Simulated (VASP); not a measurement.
# Pd (Fm-3m) in VASP: relaxation of cell and atoms with PBE

Aim: the relaxation of cell and atoms of Pd with PBE.

Program: VASP 6.6.1. These are calculated values, not measurements. Logs are shortened: lines on timing, memory, paths and dates and some standing lists are left out, and cuts for length are marked.

### 1 The cell of the first run

Symmetry: Fm-3m, No. 225, cubic system. The conventional cell has a = 3.942 Å, b = 3.942 Å, c = 3.942 Å, α = 90.00°, β = 90.00°, γ = 90.00°. Pd (site symmetry m-3m) has 12 Pd at 2.79 Å within 3.7 Å.

### 2 Relaxation of cell and atoms, PBE

Contents of INCAR:

```
  PREC = Accurate
  ENCUT = 500
  EDIFF = 1E-7
  ISMEAR = -1
  SIGMA = 0.15
  LREAL = False
  LASPH = True
  NELM = 120
  ALGO = Normal
  ISIF = 3
  LWAVE = False
  LCHARG = False
  GGA = PE
  IBRION = 2
  NSW = 80
  EDIFFG = -0.001
  GGA_COMPAT = False
  NELMIN = 4
```

Contents of KPOINTS:

```
Automatic mesh
0
Gamma
  20 20 20
```

Contents of POSCAR:

```
Pd
1.0
    0.0000000000      1.9710715099      1.9710715099
    1.9710715099      0.0000000000      1.9710715099
    1.9710715099      1.9710715099      0.0000000000
Pd
1
Direct
    0.0000000000      0.0000000000      0.0000000000
```

Potentials or basis: VASP PAW PBE potentials, release 64 (Pd).

Launch:

```bash
$ cat potpaw_PBE.64/Pd/POTCAR > POTCAR
$ mpirun -np 1 vasp_std > vasp.out
```

OUTCAR:

```text
PREC = Accurate
   ENCUT = 500
   EDIFF = 1E-7
   ISMEAR = -1
   LREAL = False
   LASPH = True
   NELM = 120
   ISIF = 3
   GGA = PE
   IBRION = 2
   NSW = 80
   EDIFFG = -0.001
   NELMIN = 4

 ion  position               nearest neighbor table
   1  0.000  0.000  0.000-

  LATTYP: Found a face centered cubic cell.
 ALAT       =     3.9421430198

  Lattice vectors:

 A1 = (   0.0000000000,   1.9710715099,   1.9710715099)
 A2 = (   1.9710715099,   0.0000000000,   1.9710715099)
 A3 = (   1.9710715099,   1.9710715099,   0.0000000000)

Analysis of symmetry for initial positions (statically):
=====================================================================
 Subroutine PRICEL returns:
 Original cell was already a primitive cell.

 Routine SETGRP: Setting up the symmetry group for a
 face centered cubic supercell.

 Subroutine GETGRP returns: Found 48 space group operations
 (whereof 48 operations were pure point group operations)
 out of a pool of 48 trial point group operations.

The static configuration has the point symmetry O_h .

Analysis of symmetry for dynamics (positions and initial velocities):
=====================================================================
 Subroutine PRICEL returns:
 Original cell was already a primitive cell.

 Routine SETGRP: Setting up the symmetry group for a
 face centered cubic supercell.

 Subroutine GETGRP returns: Found 48 space group operations
 (whereof 48 operations were pure point group operations)
 out of a pool of 48 trial point group operations.

The dynamic configuration has the point symmetry O_h .

 Subroutine INISYM returns: Found 48 space group operations
 (whereof 48 operations are pure point group operations),
 and found     1 'primitive' translations

----------------------------------------------------------------------------------------

                                     Primitive cell

  volume of cell :      15.3157

  direct lattice vectors                    reciprocal lattice vectors
     0.000000000  1.971071510  1.971071510    -0.253669132  0.253669132  0.253669132
     1.971071510  0.000000000  1.971071510     0.253669132 -0.253669132  0.253669132
     1.971071510  1.971071510  0.000000000     0.253669132  0.253669132 -0.253669132

  length of vectors
     2.787516062  2.787516062  2.787516062     0.439367826  0.439367826  0.439367826

  position of ions in fractional coordinates (direct lattice)
     0.000000000  0.000000000  0.000000000

  ion indices of the primitive-cell ions
   primitive index   ion index
                 1           1

----------------------------------------------------------------------------------------

 KPOINTS: Automatic mesh

Automatic generation of k-mesh.
 Grid dimensions read from file:
 generate k-points for:   20   20   20

 Generating k-lattice:

  Cartesian coordinates                     Fractional coordinates (reciprocal lattice)
    -0.012683457  0.012683457  0.012683457     0.050000000  0.000000000  0.000000000
     0.012683457 -0.012683457  0.012683457     0.000000000  0.050000000  0.000000000
     0.012683457  0.012683457 -0.012683457     0.000000000  0.000000000  0.050000000

  Length of vectors
     0.021968391  0.021968391  0.021968391

  Shift w.r.t. Gamma in fractional coordinates (k-lattice)
     0.000000000  0.000000000  0.000000000

 Subroutine IBZKPT returns following result:
 ===========================================

 Found    256 irreducible k-points:

 Following reciprocal coordinates:
            Coordinates               Weight
  0.000000  0.000000  0.000000      1.000000
  0.050000  0.000000  0.000000      8.000000
  0.100000  0.000000  0.000000      8.000000
  0.150000  0.000000  0.000000      8.000000
  0.200000  0.000000  0.000000      8.000000
  0.250000  0.000000  0.000000      8.000000
[... 16 lines left out ...]
 -0.400000  0.050000  0.000000     24.000000
 -0.350000  0.050000  0.000000     24.000000
 [... further k-points ...]
   k-points           NKPTS =    256   k-points in BZ     NKDIM =    256   number of bands    NBANDS=      9
   number of dos      NEDOS =    301   number of ions     NIONS =      1
   total plane-waves  NPLWV =   8000
   dimension x,y,z NGX =    20 NGY =   20 NGZ =   20
   dimension x,y,z NGXF=    40 NGYF=   40 NGZF=   40
   ions per type =               1
   NGX,Y,Z   is equivalent  to a cutoff of  11.93, 11.93, 11.93 a.u.
   NGXF,Y,Z  is equivalent  to a cutoff of  23.86, 23.86, 23.86 a.u.
 SYSTEM =  unknown system
   PREC   = accura    normal or accurate (medium, high low for compatibility)
   ISTART =      0    job   : 0-new  1-cont  2-samecut
   ICHARG =      2    charge: 1-file 2-atom 10-const
   ISPIN  =      1    spin polarized calculation?
   LNONCOLLINEAR =      F non collinear calculations
   LSORBIT =      F    spin-orbit coupling
   LASPH  =      T    aspherical Exc in radial PAW
   ENCUT  =  500.0 eV  36.75 Ry    6.06 a.u.   5.08  5.08  5.08*2*pi/ulx,y,z
   NELM   =    120;   NELMIN=  4; NELMDL= -5     # of ELM steps
   EDIFF  = 0.1E-06   stopping-criterion for ELM
   LREAL  =      F    real-space projection
   EDIFFG = -.1E-02   stopping-criterion for IOM
   NSW    =     80    number of steps for IOM
   IBRION =      2    ionic relax: 0-MD 1-quasi-New 2-CG
   NFREE  =      1    steps in history (QN), initial steepest desc. (CG)
   ISIF   =      3    stress and relaxation
   ISYM   =      2    0-nonsym 1-usesym 2-fastsym
   POTIM  = 0.5000    time-step for ionic-motion
   TEBEG  =    0.0;   TEEND  =   0.0 temperature during run
   PSTRESS=    0.0 pullay stress
   NELECT =      10.0000    total number of electrons
   NUPDOWN=      -1.0000    fix difference up-down
   EMIN   =  10.00;   EMAX   =-10.00  energy-range for DOS
   EFERMI =   0.00;   METHOD = LEGACY
   ISMEAR =    -1;   SIGMA  =   0.15  broadening in eV -4-tet -1-fermi 0-gaus
   EFERMI_NEDOS =   21; number of points for ismear=-14 and -15
   IALGO  =     38    algorithm
   IMIX   =      4    mixing-type and parameters
     AMIX     =   0.40;   BMIX     =  1.00
     AMIX_MAG =   1.60;   BMIX_MAG =  1.00
  volume/ion in A,a.u.               =      15.32       103.36
  Fermi-wavevector in a.u.,A,eV,Ry     =   1.420242  2.683869 27.444152  2.017088
  Thomas-Fermi vector in A             =   2.541178
   LORBIT       =      0    0 simple, 1 ext, 2 COOP (PROOUT), +10 PAW based schemes
   GGA     = PE    functional components
   LHFCALC =     F    Hartree Fock is set to
   AEXX    =    0.0000 exact exchange contribution
   IVDW    =     0    specifies the selected vdW correction
   LEPSILON=     F    determine dielectric tensor
   LRPA    =     F    only Hartree local field effects (RPA)
 conjugate gradient relaxation of ions
 non-spin polarized calculation
  energy-cutoff  :      500.00
  volume of cell :       15.32
 maximum number of plane-waves:       399
   NGX = 11   NGY = 11   NGZ = 11

--------------------------------------- Ionic step        1  -------------------------------------------

 number of electron      10.0000000 magnetization

 number of electron       9.9999995 magnetization

 Free energy of the ion-electron system (eV)
  ---------------------------------------------------
  ext. energy  EPLUGINS =         0.00000000
  ---------------------------------------------------
  free energy    TOTEN  =        -5.29118802 eV

  energy without entropy =       -5.16621416  energy(sigma->0) =       -5.22870109

------------------------ aborting loop because EDIFF is reached ----------------------------------------

  FORCE on cell =-STRESS in cart. coord.  units (eV):
  Direction    XX          YY          ZZ          XY          YZ          ZX
  --------------------------------------------------------------------------------------
  -------------------------------------------------------------------------------------
  Total        0.0496513      0.0496513      0.0496513     -0.0000000      0.0000000     -0.0000000
  in kB        5.1940226      5.1940226      5.1940226     -0.0000000      0.0000000     -0.0000000
  external PRESSURE =       5.1940226 kB  Pullay stress =       0.0000000 kB
[... 55 lines left out ...]
  energy  without entropy=       -5.1654328914  energy(sigma->0) =       -5.22828191

--------------------------------------- Ionic step        3  -------------------------------------------

 number of electron       9.9999995 magnetization

 Free energy of the ion-electron system (eV)
  ---------------------------------------------------
  ext. energy  EPLUGINS =         0.00000000
  ---------------------------------------------------
  free energy    TOTEN  =        -5.29126267 eV

  energy without entropy =       -5.16598061  energy(sigma->0) =       -5.22862164

 E-fermi :   9.1662     XC(G=0): -12.9334

 val. band max:        9.1650689936   @ k =   0.4500   0.3000   0.0000
 cond. band min:       9.1750197209   @ k =   0.4500   0.3500   0.0000
 fundamental gap:      0.0099507274
 Fermi energy:         9.1662085763

 k-point     1 :       0.0000    0.0000    0.0000
  band No.  band energies     occupation
      1       2.2822      2.00000
      2       6.4519      2.00000
      3       6.4519      2.00000
      4       6.4519      2.00000
      5       7.9533      1.99938
      6       7.9533      1.99938
      7      26.2792      0.00000
      8      30.8198      0.00000
      9      30.8198      0.00000
[... 265 lines left out ...]
 k-point    24 :      -0.3500    0.0500    0.0000
  band No.  band energies     occupation
      1       4.2702      2.00000
      2       6.5117      2.00000
      3       6.5727      2.00000
      4       7.8141      1.99976
      5       8.5547      1.96664
      6       9.2257      0.80431
      7      19.0973      0.00000
      8      26.2231      0.00000
      9      29.7641      0.00000

 [... further k-points ...]
[... 5 lines left out ...]
  --------------------------------------------------------------------------------------
  -------------------------------------------------------------------------------------
  Total        0.0006044      0.0006044      0.0006044      0.0000000      0.0000000     -0.0000000
  in kB        0.0630320      0.0630320      0.0630320      0.0000000      0.0000000     -0.0000000
  external PRESSURE =       0.0630320 kB  Pullay stress =       0.0000000 kB
[... 16 lines left out ...]
  FREE ENERGIE OF THE ION-ELECTRON SYSTEM (eV)
  ---------------------------------------------------
  free  energy   TOTEN  =        -5.2912626736 eV

  energy  without entropy=       -5.1659806054  energy(sigma->0) =       -5.22862164

 reached required accuracy - stopping structural energy minimisation
```

It took 74 s on 1 thread of Intel Xeon 8481C, shared host; peak memory 0.16 GiB.

What came out:

- Free energy: -5.2913 eV
- Relaxed volume: 15.36 Å³/atom
- Relaxed cell: a = 2.790 Å, b = 2.790 Å, c = 2.790 Å, α = 60.00°, β = 60.00°, γ = 60.00°
- Space group after relaxing (to 0.1 Å): Fm-3m (No. 225)
- Energy gained by relaxing: 0.1 meV/atom
- Ionic steps: 3
- Pressure after relaxing: 0.0 GPa
- Band gap on the k mesh: zero (bands 5 and 6 overlap by 1.49 eV)

Final structure:
```cif
data_structure
_symmetry_space_group_name_H-M 'P 1'
_symmetry_Int_Tables_number 1
_cell_length_a 2.7904
_cell_length_b 2.7904
_cell_length_c 2.7904
_cell_angle_alpha 60.000
_cell_angle_beta 60.000
_cell_angle_gamma 60.000
_cell_volume 15.36
loop_
_atom_site_label
_atom_site_type_symbol
_atom_site_fract_x
_atom_site_fract_y
_atom_site_fract_z
_atom_site_occupancy
Pd1 Pd 0.00000 0.00000 0.00000 1
```

PBE usually gives volumes a little too large and moduli too small. Zero-point motion and thermal expansion aren't in these numbers.
